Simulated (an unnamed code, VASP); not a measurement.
**BP in VASP and in the unnamed code**

```
P B
1.0
     0.00000    2.37837    2.37837
     2.37837    0.00000    2.37837
     2.37837    2.37837    0.00000
P B
1 1
Direct
  0.25000 0.25000 0.25000
  0.00000 0.00000 0.00000
```

Alike in both runs: task single point; functional PBE; k mesh 7 × 7 × 7; occupations methfessel-paxton of order 1, width 0.053 eV; no spin polarisation.

```csv
,VASP,unnamed code
version,VASP 6.6.1,unnamed code
potentials or method,"VASP PAW PBE potentials, release 64 (P, B), cutoff 500 eV",PAW plane waves
valence electrons in the cell,8,8
```

```tsv
	VASP	unnamed code	unnamed code less VASP
gap on the k mesh at the Fermi level (eV)	1.44	1.44	+0.003
pressure (GPa)	-16.9	-16.7	+0.14
```

With one functional, cell and mesh, what is left measures potentials, basis and numerics.
